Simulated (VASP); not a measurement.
# Ru (P-1) in VASP: single point with PBE

Aim: the single point of Ru with PBE.

All numbers are computed with VASP 6.6.1; they aren't measurements. Logs are shortened: lines on timing, memory, paths and dates and some standing lists are left out, and cuts for length are marked.

### Step 1. The cell of the first run

The typed cell holds 2 atoms: a = 2.670 Å, b = 2.657 Å, c = 4.208 Å, α = 89.74°, β = 90.30°, γ = 119.58°.

### Step 2. Single point, PBE (atoms moved at random and the cell strained at random)

Input file INCAR:

```
SYSTEM = Ru
PREC     = Accurate       ! precision mode
ENCUT    = 500            ! plane-wave cutoff, eV
EDIFF    = 1E-6           ! SCF threshold, eV
ISMEAR   = 0              ! smearing method
SIGMA    = 0.1            ! smearing width, eV
LREAL    = .FALSE.        ! projectors in reciprocal space
LASPH    = .TRUE.         ! aspherical terms in the spheres
NELM     = 120            ! most SCF steps
ALGO     = Normal         ! electronic algorithm
ISIF     = 2              ! what is computed and relaxed
LWAVE    = .FALSE.        ! write WAVECAR
LCHARG   = .FALSE.        ! write CHGCAR
GGA      = PE             ! functional
NBANDS   = 21             ! bands
GGA_COMPAT= .FALSE.
```

Input file KPOINTS:

```
Automatic mesh
0
G
  16 16 10
  0 0 0
```

Input file POSCAR:

```
Ru
1.0
    2.6696227971      0.0135289967     -0.0070350783
   -1.3230949437      2.3036735234      0.0061420250
   -0.0111329400      0.0047957280      4.2080800440
Ru
2
Direct
    0.3571908621      0.6849486473      0.2531271165
    0.6428091379      0.3150513527      0.7468728835
```

Potentials or basis: VASP PAW PBE potentials, release 64 (Ru_pv).

Launch:

```bash
$ cat potpaw_PBE.64/Ru_pv/POTCAR > POTCAR
$ mpirun -np 1 vasp_std > vasp.out
```

OUTCAR:

```text
SYSTEM = Ru
   PREC = Accurate
   ENCUT = 500
   EDIFF = 1E-6
   ISMEAR = 0
   LREAL = .FALSE.
   LASPH = .TRUE.
   NELM = 120
   ISIF = 2
   GGA = PE

 ion  position               nearest neighbor table
   1  0.357  0.685  0.253-   2 2.54   2 2.56   2 2.58   2 2.62   2 2.66   2 2.70
   2  0.643  0.315  0.747-   1 2.54   1 2.56   1 2.58   1 2.62   1 2.66   1 2.70

  LATTYP: Found a triclinic cell.
 ALAT       =     2.6800308910
 B/A-ratio  =     2.3422259411
 C/A-ratio  =     0.9912576592
 COS(alpha) =     0.0002292686
 COS(beta)  =     0.4995227157
 COS(gamma) =     0.6429385871

  Lattice vectors:

 A1 = (   1.3465278534,   2.3172025201,  -0.0008930533)
 A2 = (   4.0272835905,   2.3259357888,  -4.2160081756)
 A3 = (  -1.3230949437,   2.3036735234,   0.0061420250)

Analysis of symmetry for initial positions (statically):
=====================================================================
 Subroutine PRICEL returns:
 Original cell was already a primitive cell.

 Routine SETGRP: Setting up the symmetry group for a
 triclinic supercell.

 Subroutine GETGRP returns: Found  2 space group operations
 (whereof  2 operations were pure point group operations)
 out of a pool of  2 trial point group operations.

The static configuration has the point symmetry S_2 .

Analysis of symmetry for dynamics (positions and initial velocities):
=====================================================================
 Subroutine PRICEL returns:
 Original cell was already a primitive cell.

 Routine SETGRP: Setting up the symmetry group for a
 triclinic supercell.

 Subroutine GETGRP returns: Found  2 space group operations
 (whereof  2 operations were pure point group operations)
 out of a pool of  2 trial point group operations.

The dynamic configuration has the point symmetry S_2 .

 Subroutine INISYM returns: Found  2 space group operations
 (whereof  2 operations are pure point group operations),
 and found     1 'primitive' translations

----------------------------------------------------------------------------------------

                                     Primitive cell

  volume of cell :      25.9545

  direct lattice vectors                    reciprocal lattice vectors
     2.669622797  0.013528997 -0.007035078     0.373499608  0.214514284  0.000743664
    -1.323094944  2.303673523  0.006142025    -0.002194792  0.432830059 -0.000499080
    -0.011132940  0.004795728  4.208080044     0.000627621 -0.000273124  0.237640037

  length of vectors
     2.669666347  2.656601148  4.208097503     0.430719036  0.432835911  0.237641023

  position of ions in fractional coordinates (direct lattice)
     0.357190862  0.684948647  0.253127117
     0.642809138  0.315051353  0.746872884

  ion indices of the primitive-cell ions
   primitive index   ion index
                 1           1
                 2           2

----------------------------------------------------------------------------------------

 KPOINTS: Automatic mesh

Automatic generation of k-mesh.
 Grid dimensions read from file:
 generate k-points for:   16   16   10

 Generating k-lattice:

  Cartesian coordinates                     Fractional coordinates (reciprocal lattice)
     0.023343726  0.013407143  0.000046479     0.062500000 -0.000000000 -0.000000000
    -0.000137175  0.027051879 -0.000031193    -0.000000000  0.062500000 -0.000000000
     0.000062762 -0.000027312  0.023764004     0.000000000  0.000000000  0.100000000

  Length of vectors
     0.026919940  0.027052244  0.023764102

  Shift w.r.t. Gamma in fractional coordinates (k-lattice)
     0.000000000  0.000000000  0.000000000

 Subroutine IBZKPT returns following result:
 ===========================================

 Found   1284 irreducible k-points:

 Following reciprocal coordinates:
            Coordinates               Weight
  0.000000  0.000000  0.000000      1.000000
  0.062500 -0.000000  0.000000      2.000000
  0.125000 -0.000000  0.000000      2.000000
  0.187500  0.000000  0.000000      2.000000
  0.250000 -0.000000  0.000000      2.000000
  0.312500 -0.000000  0.000000      2.000000
[... 16 lines left out ...]
 -0.187500  0.062500 -0.000000      2.000000
 -0.125000  0.062500 -0.000000      2.000000
 [... further k-points ...]
   k-points           NKPTS =   1284   k-points in BZ     NKDIM =   1284   number of bands    NBANDS=     21
   number of dos      NEDOS =    301   number of ions     NIONS =      2
   total plane-waves  NPLWV =  12800
   dimension x,y,z NGX =    20 NGY =   20 NGZ =   32
   dimension x,y,z NGXF=    40 NGYF=   40 NGZF=   64
   ions per type =               2
   NGX,Y,Z   is equivalent  to a cutoff of  12.45, 12.52, 12.64 a.u.
   NGXF,Y,Z  is equivalent  to a cutoff of  24.91, 25.03, 25.28 a.u.
 SYSTEM =  Ru
   PREC   = accura    normal or accurate (medium, high low for compatibility)
   ISTART =      0    job   : 0-new  1-cont  2-samecut
   ICHARG =      2    charge: 1-file 2-atom 10-const
   ISPIN  =      1    spin polarized calculation?
   LNONCOLLINEAR =      F non collinear calculations
   LSORBIT =      F    spin-orbit coupling
   LASPH  =      T    aspherical Exc in radial PAW
   ENCUT  =  500.0 eV  36.75 Ry    6.06 a.u.   4.87  4.84  7.67*2*pi/ulx,y,z
   NELM   =    120;   NELMIN=  2; NELMDL= -5     # of ELM steps
   EDIFF  = 0.1E-05   stopping-criterion for ELM
   LREAL  =      F    real-space projection
   EDIFFG = 0.1E-04   stopping-criterion for IOM
   NSW    =      0    number of steps for IOM
   IBRION =     -1    ionic relax: 0-MD 1-quasi-New 2-CG
   NFREE  =      0    steps in history (QN), initial steepest desc. (CG)
   ISIF   =      2    stress and relaxation
   ISYM   =      2    0-nonsym 1-usesym 2-fastsym
   POTIM  = 0.5000    time-step for ionic-motion
   TEBEG  =    0.0;   TEEND  =   0.0 temperature during run
   PSTRESS=    0.0 pullay stress
   NELECT =      28.0000    total number of electrons
   NUPDOWN=      -1.0000    fix difference up-down
   EMIN   =  10.00;   EMAX   =-10.00  energy-range for DOS
   EFERMI =   0.00;   METHOD = LEGACY
   ISMEAR =     0;   SIGMA  =   0.10  broadening in eV -4-tet -1-fermi 0-gaus
   EFERMI_NEDOS =   21; number of points for ismear=-14 and -15
   IALGO  =     38    algorithm
   IMIX   =      4    mixing-type and parameters
     AMIX     =   0.40;   BMIX     =  1.00
     AMIX_MAG =   1.60;   BMIX_MAG =  1.00
  volume/ion in A,a.u.               =      12.98        87.57
  Fermi-wavevector in a.u.,A,eV,Ry     =   1.679022  3.172891 38.356381  2.819114
  Thomas-Fermi vector in A             =   2.763008
   LORBIT       =      0    0 simple, 1 ext, 2 COOP (PROOUT), +10 PAW based schemes
   GGA     = PE    functional components
   LHFCALC =     F    Hartree Fock is set to
   AEXX    =    0.0000 exact exchange contribution
   IVDW    =     0    specifies the selected vdW correction
   LEPSILON=     F    determine dielectric tensor
   LRPA    =     F    only Hartree local field effects (RPA)
 non-spin polarized calculation
 Gauss-broadening in eV      SIGMA  =   0.10
  energy-cutoff  :      500.00
  volume of cell :       25.95
 maximum number of plane-waves:       685
   NGX =  9   NGY =  9   NGZ = 15

 number of electron      27.9999999 magnetization

 Free energy of the ion-electron system (eV)
  ---------------------------------------------------
  ext. energy  EPLUGINS =         0.00000000
  ---------------------------------------------------
  free energy    TOTEN  =       -18.30511312 eV

  energy without entropy =      -18.29745451  energy(sigma->0) =      -18.30128381

 E-fermi :  13.7120     XC(G=0): -14.3996

 val. band max:       13.7116816085   @ k =  -0.2500   0.0625   0.4000
 cond. band min:      13.7130083016   @ k =   0.3125  -0.1875   0.2000
 fundamental gap:      0.0013266930
 Fermi energy:        13.7119830994

 k-point     1 :       0.0000    0.0000    0.0000
  band No.  band energies     occupation
      1     -30.1637      2.00000
      2     -29.1059      2.00000
      3     -29.0287      2.00000
      4     -28.8953      2.00000
      5     -28.8468      2.00000
      6     -28.8043      2.00000
[... 13 lines left out ...]
     20      24.0626      0.00000
     21      24.6319      0.00000

 k-point     2 :       0.0625   -0.0000    0.0000
  band No.  band energies     occupation
      1     -30.1500      2.00000
      2     -29.1167      2.00000
      3     -29.0619      2.00000
      4     -28.9272      2.00000
      5     -28.8520      2.00000
      6     -28.8098      2.00000
[... 13 lines left out ...]
     20      24.0625      0.00000
     21      24.6097      0.00000

 k-point     3 :       0.1250   -0.0000    0.0000
  band No.  band energies     occupation
      1     -30.1104      2.00000
      2     -29.1688      2.00000
      3     -29.1347      2.00000
      4     -29.0165      2.00000
      5     -28.8668      2.00000
      6     -28.8260      2.00000
[... 13 lines left out ...]
     20      24.0625      0.00000
     21      24.5325      0.00000

 k-point     4 :       0.1875    0.0000    0.0000
  band No.  band energies     occupation
      1     -30.0485      2.00000
      2     -29.3102      2.00000
      3     -29.1803      2.00000
      4     -29.1462      2.00000
      5     -28.8894      2.00000
      6     -28.8528      2.00000
[... 13 lines left out ...]
     20      24.0625      0.00000
     21      24.3895      0.00000

 k-point     5 :       0.2500   -0.0000    0.0000
  band No.  band energies     occupation
      1     -29.9708      2.00000
      2     -29.4812      2.00000
      3     -29.2968      2.00000
      4     -29.2259      2.00000
      5     -28.9169      2.00000
      6     -28.8891      2.00000
[... 13 lines left out ...]
     20      24.0624      0.00000
     21      24.2004      0.00000

 k-point     6 :       0.3125   -0.0000    0.0000
  band No.  band energies     occupation
      1     -29.8862      2.00000
      2     -29.6512      2.00000
      3     -29.4416      2.00000
      4     -29.2719      2.00000
      5     -28.9454      2.00000
      6     -28.9317      2.00000
[... 13 lines left out ...]
     20      24.0623      0.00000
     21      24.0776      0.00000

 k-point     7 :       0.3750    0.0000    0.0000
  band No.  band energies     occupation
      1     -29.8084      2.00000
      2     -29.7930      2.00000
      3     -29.5612      2.00000
      4     -29.3101      2.00000
      5     -28.9794      2.00000
      6     -28.9661      2.00000
[... 13 lines left out ...]
     20      24.0593      0.00000
     21      24.0626      0.00000
[... 291 lines left out ...]
      1     -29.8365      2.00000
      2     -29.7231      2.00000
      3     -29.5144      2.00000
      4     -29.3015      2.00000
      5     -28.9784      2.00000
      6     -28.9606      2.00000
[... 13 lines left out ...]
     20      24.0619      0.00000
     21      24.0662      0.00000

 k-point    21 :      -0.3125    0.0625   -0.0000
  band No.  band energies     occupation
      1     -29.9194      2.00000
      2     -29.5669      2.00000
      3     -29.3975      2.00000
      4     -29.2472      2.00000
      5     -28.9498      2.00000
      6     -28.9154      2.00000
[... 13 lines left out ...]
     20      24.0624      0.00000
     21      24.1359      0.00000

 k-point    22 :      -0.2500    0.0625   -0.0000
  band No.  band energies     occupation
      1     -30.0010      2.00000
      2     -29.3954      2.00000
      3     -29.2804      2.00000
      4     -29.1748      2.00000
      5     -28.9192      2.00000
      6     -28.8750      2.00000
[... 13 lines left out ...]
     20      24.0625      0.00000
     21      24.3026      0.00000

 k-point    23 :      -0.1875    0.0625   -0.0000
  band No.  band energies     occupation
      1     -30.0709      2.00000
      2     -29.2375      2.00000
      3     -29.1958      2.00000
      4     -29.0780      2.00000
      5     -28.8914      2.00000
      6     -28.8434      2.00000
[... 13 lines left out ...]
     20      24.0625      0.00000
     21      24.4589      0.00000

 k-point    24 :      -0.1250    0.0625   -0.0000
  band No.  band energies     occupation
      1     -30.1214      2.00000
      2     -29.1531      2.00000
      3     -29.1121      2.00000
      4     -28.9804      2.00000
      5     -28.8720      2.00000
      6     -28.8223      2.00000
[... 13 lines left out ...]
     20      24.0625      0.00000
     21      24.5639      0.00000

 [... further k-points ...]

------------------------ aborting loop because EDIFF is reached ----------------------------------------

  FORCE on cell =-STRESS in cart. coord.  units (eV):
  Direction    XX          YY          ZZ          XY          YZ          ZX
  --------------------------------------------------------------------------------------
  -------------------------------------------------------------------------------------
  Total        3.0701826      3.7910910      3.9627544     -0.7229701     -0.0350287      0.2431804
  in kB      189.5227409    234.0245077    244.6213110    -44.6290294     -2.1623257     15.0115562
  external PRESSURE =     222.7228532 kB  Pullay stress =       0.0000000 kB

 VOLUME and BASIS-vectors are now :
 -----------------------------------------------------------------------------
  energy-cutoff  :      500.00
  volume of cell :       25.95
      direct lattice vectors                 reciprocal lattice vectors
     2.669622797  0.013528997 -0.007035078     0.373499608  0.214514284  0.000743664
    -1.323094944  2.303673523  0.006142025    -0.002194792  0.432830059 -0.000499080
    -0.011132940  0.004795728  4.208080044     0.000627621 -0.000273124  0.237640037

 POSITION                                       TOTAL-FORCE (eV/Angst)
 -----------------------------------------------------------------------------------
      0.04449      1.58394      1.06687        -0.728190     -0.700990     -0.429501
      1.29090      0.73805      3.14031         0.728190      0.700990      0.429501
 -----------------------------------------------------------------------------------
    total drift:                                0.000000     -0.000000     -0.000000

  FREE ENERGIE OF THE ION-ELECTRON SYSTEM (eV)
  ---------------------------------------------------
  free  energy   TOTEN  =       -18.3051131159 eV

  energy  without entropy=      -18.2974545133  energy(sigma->0) =      -18.30128381
```

Wall time 9.4 min (1 thread of Oxide Virtual Turin-like, shared host); peak memory 0.54 GiB.

What came out:

| Property | Result |
| --- | --- |
| Free energy | -18.3051 eV |
| Pressure | 22.3 GPa |
| Largest force | 1.098 eV/Å |
| Band gap on the k mesh | zero (bands 14 and 15 overlap by 3.31 eV) |

Forces on the atoms (eV/Å):
```
Ru  -0.728 -0.701 -0.430
Ru   0.728  0.701  0.430
```

Caveat: the cell differs from its parent crystal (atoms moved at random and the cell strained at random); the stress differs along the axes, from 19 to 24 GPa; forces of over 1 eV/Å act on the atoms, so gaps and moduli don't describe the material at rest.
